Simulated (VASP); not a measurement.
# Si3Sn2 (P-62m) in VASP: relaxation of cell and atoms with PBE

Aim: the relaxation of cell and atoms of Si3Sn2 with PBE.

Everything below comes from runs of VASP 6.6.1. Logs are shortened: lines on timing, memory, paths and dates and some standing lists are left out, and cuts for length are marked.

### Step 1. The cell of the first run

It takes space group P-62m (No. 189, hexagonal). Conventional cell: a = 4.591 Å, b = 4.591 Å, c = 5.950 Å, α = 90.00°, β = 90.00°, γ = 120.00°. Within 2.8 Å of Si (site symmetry m2m) lie 2 Sn at 2.09 to 2.50 Å and 4 Si at 2.32 Å. Within 3.9 Å of Sn (site symmetry -62m) lie 2 Sn at 2.97 Å and 12 Si at 3.64 to 3.89 Å. Sn (site symmetry -62m) has 6 Si at 2.09 to 2.50 Å within 2.8 Å.

The cell was generated, and may not be a known phase.

### Step 2. Relaxation of cell and atoms, PBE

The input, INCAR:

```
SYSTEM = Si3Sn2
PREC     = Accurate       ! precision mode
ENCUT    = 500            ! plane-wave cutoff, eV
EDIFF    = 1E-7           ! SCF threshold, eV
ISMEAR   = 0              ! smearing method
SIGMA    = 0.2            ! smearing width, eV
LREAL    = .FALSE.        ! projectors in reciprocal space
LASPH    = .TRUE.         ! aspherical terms in the spheres
NELM     = 120            ! most SCF steps
ALGO     = Normal         ! electronic algorithm
ISIF     = 3              ! what is computed and relaxed
LWAVE    = .FALSE.        ! write WAVECAR
LCHARG   = .FALSE.        ! write CHGCAR
GGA      = PE             ! functional
IBRION   = 2              ! ionic algorithm
NSW      = 36             ! ionic steps
EDIFFG   = -0.08          ! ionic threshold
GGA_COMPAT= .FALSE.      
NELMIN   = 4
```

The input, KPOINTS:

```
regular mesh
0
G
  4 4 3
  0 0 0
```

The input, POSCAR:

```
Si3Sn2
1.0
    4.5913139200      0.0000000000      0.0000000000
   -2.2956569600      3.9761945000      0.0000000000
    0.0000000000      0.0000000000      5.9498889300
Si Sn
3 2
Direct
    0.5443940000      0.0000000000      0.0000000000
    0.0000000000      0.5443940000      0.0000000000
    0.4556060000      0.4556060000      0.0000000000
    0.0000000000      0.0000000000      0.5000000000
    0.0000000000      0.0000000000      0.0000000000
```

Potentials or basis: VASP PAW PBE potentials, release 64 (Si, Sn_d).

Started as:

```console
$ cat potpaw_PBE.64/Si/POTCAR potpaw_PBE.64/Sn_d/POTCAR > POTCAR
$ mpirun -np 1 vasp_std > vasp.out
```

OUTCAR:

```text
SYSTEM = Si3Sn2
   PREC = Accurate
   ENCUT = 500
   EDIFF = 1E-7
   ISMEAR = 0
   LREAL = .FALSE.
   LASPH = .TRUE.
   NELM = 120
   ISIF = 3
   GGA = PE
   IBRION = 2
   NSW = 36
   EDIFFG = -0.08
   NELMIN = 4

 ion  position               nearest neighbor table
   1  0.544  0.000  0.000-   5 2.09   3 2.32   2 2.32   3 2.32   2 2.32   5 2.50
   2  0.000  0.544  0.000-   5 2.09   3 2.32   3 2.32   1 2.32   1 2.32   5 2.50
   3  0.456  0.456  0.000-   5 2.09   2 2.32   2 2.32   1 2.32   1 2.32   5 2.50
   4  0.000  0.000  0.500-   5 2.97   5 2.97
   5  0.000  0.000  0.000-   1 2.09   2 2.09   3 2.09   1 2.50   2 2.50   3 2.50   4 2.97   4 2.97

  LATTYP: Found a hexagonal cell.
 ALAT       =     4.5913139200
 C/A-ratio  =     1.2959011372

  Lattice vectors:

 A1 = (   4.5913139200,   0.0000000000,   0.0000000000)
 A2 = (  -2.2956569600,   3.9761945000,   0.0000000000)
 A3 = (   0.0000000000,   0.0000000000,   5.9498889300)

Analysis of symmetry for initial positions (statically):
=====================================================================
 Subroutine PRICEL returns:
 Original cell was already a primitive cell.

 Routine SETGRP: Setting up the symmetry group for a
 hexagonal supercell.

 Subroutine GETGRP returns: Found 12 space group operations
 (whereof 12 operations were pure point group operations)
 out of a pool of 24 trial point group operations.

The static configuration has the point symmetry D_3h.

Analysis of symmetry for dynamics (positions and initial velocities):
=====================================================================
 Subroutine PRICEL returns:
 Original cell was already a primitive cell.

 Routine SETGRP: Setting up the symmetry group for a
 hexagonal supercell.

 Subroutine GETGRP returns: Found 12 space group operations
 (whereof 12 operations were pure point group operations)
 out of a pool of 24 trial point group operations.

The dynamic configuration has the point symmetry D_3h.

 Subroutine INISYM returns: Found 12 space group operations
 (whereof 12 operations are pure point group operations),
 and found     1 'primitive' translations

----------------------------------------------------------------------------------------

                                     Primitive cell

  volume of cell :     108.6209

  direct lattice vectors                    reciprocal lattice vectors
     4.591313920  0.000000000  0.000000000     0.217802576  0.125748376  0.000000000
    -2.295656960  3.976194500  0.000000000     0.000000000  0.251496751  0.000000000
     0.000000000  0.000000000  5.949888930     0.000000000  0.000000000  0.168070364

[... 57 lines left out ...]
   dimension x,y,z NGX =    36 NGY =   36 NGZ =   48
   dimension x,y,z NGXF=    72 NGYF=   72 NGZF=   96
   ions per type =               3   2
   NGX,Y,Z   is equivalent  to a cutoff of  13.04, 13.04, 13.41 a.u.
   NGXF,Y,Z  is equivalent  to a cutoff of  26.07, 26.07, 26.82 a.u.
 SYSTEM =  Si3Sn2
   PREC   = accura    normal or accurate (medium, high low for compatibility)
   ISTART =      0    job   : 0-new  1-cont  2-samecut
   ICHARG =      2    charge: 1-file 2-atom 10-const
   ISPIN  =      1    spin polarized calculation?
   LNONCOLLINEAR =      F non collinear calculations
   LSORBIT =      F    spin-orbit coupling
   LASPH  =      T    aspherical Exc in radial PAW
   ENCUT  =  500.0 eV  36.75 Ry    6.06 a.u.   8.37  8.37 10.85*2*pi/ulx,y,z
   NELM   =    120;   NELMIN=  4; NELMDL= -5     # of ELM steps
   EDIFF  = 0.1E-06   stopping-criterion for ELM
   LREAL  =      F    real-space projection
   EDIFFG = -.8E-01   stopping-criterion for IOM
   NSW    =     36    number of steps for IOM
   IBRION =      2    ionic relax: 0-MD 1-quasi-New 2-CG
   NFREE  =      1    steps in history (QN), initial steepest desc. (CG)
   ISIF   =      3    stress and relaxation
   ISYM   =      2    0-nonsym 1-usesym 2-fastsym
   POTIM  = 0.5000    time-step for ionic-motion
   TEBEG  =    0.0;   TEEND  =   0.0 temperature during run
   PSTRESS=    0.0 pullay stress
   NELECT =      40.0000    total number of electrons
   NUPDOWN=      -1.0000    fix difference up-down
   EMIN   =  10.00;   EMAX   =-10.00  energy-range for DOS
   EFERMI =   0.00;   METHOD = LEGACY
   ISMEAR =     0;   SIGMA  =   0.20  broadening in eV -4-tet -1-fermi 0-gaus
   EFERMI_NEDOS =   21; number of points for ismear=-14 and -15
   IALGO  =     38    algorithm
   IMIX   =      4    mixing-type and parameters
     AMIX     =   0.40;   BMIX     =  1.00
     AMIX_MAG =   1.60;   BMIX_MAG =  1.00
  volume/ion in A,a.u.               =      21.72       146.60
  Fermi-wavevector in a.u.,A,eV,Ry     =   1.173430  2.217460 18.734363  1.376937
  Thomas-Fermi vector in A             =   2.309843
   LORBIT       =      0    0 simple, 1 ext, 2 COOP (PROOUT), +10 PAW based schemes
   GGA     = PE    functional components
   LHFCALC =     F    Hartree Fock is set to
   AEXX    =    0.0000 exact exchange contribution
   IVDW    =     0    specifies the selected vdW correction
   LEPSILON=     F    determine dielectric tensor
   LRPA    =     F    only Hartree local field effects (RPA)
 conjugate gradient relaxation of ions
 non-spin polarized calculation
 Gauss-broadening in eV      SIGMA  =   0.20
  energy-cutoff  :      500.00
  volume of cell :      108.62
 maximum number of plane-waves:      2794
 NGX is ok and might be reduce to    36

--------------------------------------- Ionic step        1  -------------------------------------------

 number of electron      39.9999992 magnetization

 Free energy of the ion-electron system (eV)
  ---------------------------------------------------
  ext. energy  EPLUGINS =         0.00000000
  ---------------------------------------------------
  free energy    TOTEN  =       -11.40939227 eV

  energy without entropy =      -11.32953184  energy(sigma->0) =      -11.36946205

 E-fermi :   7.7709     XC(G=0):  -9.7479

 val. band max:        7.7568602187   @ k =   0.2500   0.2500   0.0000
 cond. band min:       7.8166257070   @ k =   0.0000   0.0000   0.3333
 fundamental gap:      0.0597654883
 Fermi energy:         7.7708771558

 k-point     1 :       0.0000    0.0000    0.0000
  band No.  band energies     occupation
      1     -15.6158      2.00000
      2     -15.6158      2.00000
      3     -15.3709      2.00000
      4     -15.1085      2.00000
      5     -15.1085      2.00000
      6     -14.1464      2.00000
[... 282 lines left out ...]
--------------------------------------- Ionic step        3  -------------------------------------------

 number of electron      40.0000021 magnetization

 Free energy of the ion-electron system (eV)
  ---------------------------------------------------
  ext. energy  EPLUGINS =         0.00000000
  ---------------------------------------------------
  free energy    TOTEN  =       -18.74846413 eV

  energy without entropy =      -18.68902824  energy(sigma->0) =      -18.71874619

 E-fermi :   3.9783     XC(G=0):  -8.2927

 val. band max:        3.9104729892   @ k =   0.5000   0.0000   0.0000
 cond. band min:       4.0292705027   @ k =   0.2500   0.0000   0.3333
 fundamental gap:      0.1187975136
 Fermi energy:         3.9783176829

 k-point     1 :       0.0000    0.0000    0.0000
  band No.  band energies     occupation
      1     -17.8968      2.00000
      2     -17.8846      2.00000
      3     -17.8846      2.00000
      4     -17.8149      2.00000
      5     -17.8149      2.00000
      6     -17.4392      2.00000
[... 237 lines left out ...]
  FREE ENERGIE OF THE ION-ELECTRON SYSTEM (eV)
  ---------------------------------------------------
  free  energy   TOTEN  =       -18.7484641318 eV

  energy  without entropy=      -18.6890282409  energy(sigma->0) =      -18.71874619

 reached required accuracy - stopping structural energy minimisation
```

OSZICAR:

```text
N       E                     dE             d eps       ncg     rms          rms(c)
DAV:   1     0.340227418243E+03    0.34023E+03   -0.19100E+04   392   0.208E+03
DAV:   2     0.242630105325E+02   -0.31596E+03   -0.31321E+03   416   0.527E+02
DAV:   3    -0.127863950437E+02   -0.37049E+02   -0.36752E+02   464   0.165E+02
[... 40 lines left out ...]
DAV:  11    -0.187484618702E+02   -0.56645E-05   -0.96805E-06   544   0.244E-02    0.337E-03
DAV:  12    -0.187484641464E+02   -0.22763E-05   -0.51649E-06   384   0.281E-02    0.212E-03
DAV:  13    -0.187484642758E+02   -0.12933E-06   -0.30527E-07   392   0.424E-03    0.955E-04
DAV:  14    -0.187484641158E+02    0.15997E-06   -0.17290E-07   232   0.683E-03    0.231E-04
DAV:  15    -0.187484641318E+02   -0.16014E-07   -0.21081E-08   192   0.127E-03
   3 F= -.18748464E+02 E0= -.18718746E+02  d E =-.733907E+01
```

CONTCAR:

```text
Si3Sn2
   1.00000000000000
     5.5244387033950639    0.0000000000000000    0.0000000000000000
    -2.7622193516975320    4.7843042725223519   -0.0000000000000000
     0.0000000000000000    0.0000000000000000    5.9763218870604646
  Si              Sn
     3     2
Direct
     0.5025815543391293    0.0000000000000000    0.0000000000000000
     0.9999999999844776    0.5025815543080845    0.0000000000000000
     0.4974184456763932    0.4974184456919156    1.0000000000000000
     0.0000000000000000    0.0000000000000000    0.5000000000000000
     0.0000000000000000    0.0000000000000000    0.0000000000000000

  0.00000000E+00  0.00000000E+00  0.00000000E+00
  0.00000000E+00  0.00000000E+00  0.00000000E+00
  0.00000000E+00  0.00000000E+00  0.00000000E+00
  0.00000000E+00  0.00000000E+00  0.00000000E+00
  0.00000000E+00  0.00000000E+00  0.00000000E+00
```

Wall time 94 s (1 thread of Intel Xeon 8481C, shared host); peak memory 0.24 GiB.

What came out:

```yaml
Free_energy: -18.7485 eV
Relaxed_volume: 31.59 Å³/atom
Relaxed_cell: a = 5.524 Å, b = 5.524 Å, c = 5.976 Å, α = 90.00°, β = 90.00°, γ = 120.00°
Space_group_after_relaxing_to_0.1_Å: P6/mmm (No. 191)
Energy_gained_by_relaxing: 1467.8 meV/atom
Ionic_steps: 3
Pressure_after_relaxing: 0.2 GPa
Largest_force_after_relaxing: 0.029 eV/Å
Band_gap_on_the_k_mesh: zero (bands 20 and 21 overlap by 0.50 eV)
```

Forces on the atoms (eV/Å):
```
Si  -0.029  0.000  0.000
Si   0.014 -0.025  0.000
Si   0.014  0.025  0.000
Sn   0.000  0.000  0.000
Sn   0.000  0.000  0.000
```

Stress tensor (GPa, compression positive):
```
0.04 0.00 0.00
0.00 0.04 0.00
0.00 0.00 0.40
```

The path:
```tsv
step	energy change (eV)	largest force (eV/Å)	pressure (GPa)	volume (Å³)
1	0.0000	6.2839	43.90	108.62
2	-4.8392	0.1092	-5.71	222.96
3	-7.3391	0.0289	0.16	157.96
```

Final structure:
```cif
data_structure
_symmetry_space_group_name_H-M 'P 1'
_symmetry_Int_Tables_number 1
_cell_length_a 5.5244
_cell_length_b 5.5244
_cell_length_c 5.9763
_cell_angle_alpha 90.000
_cell_angle_beta 90.000
_cell_angle_gamma 120.000
_cell_volume 157.96
loop_
_atom_site_label
_atom_site_type_symbol
_atom_site_fract_x
_atom_site_fract_y
_atom_site_fract_z
_atom_site_occupancy
Si1 Si 0.50258 0.00000 0.00000 1
Si2 Si 0.00000 0.50258 0.00000 1
Si3 Si 0.49742 0.49742 0.00000 1
Sn1 Sn 0.00000 0.00000 0.50000 1
Sn2 Sn 0.00000 0.00000 0.00000 1
```

Caveat: the k points lie up to 0.35 Å⁻¹ apart in the final cell, too coarse for converged energies and pressures of a metal; the volume moved by over 15 % at a fixed basis, so the end points are rough; semilocal functionals underestimate gaps, and a narrow one can read as zero; spin-orbit coupling is left out, which moves the levels of the heavy elements.

The gap in the log of VASP goes by the Fermi energy; the results here count the filled bands.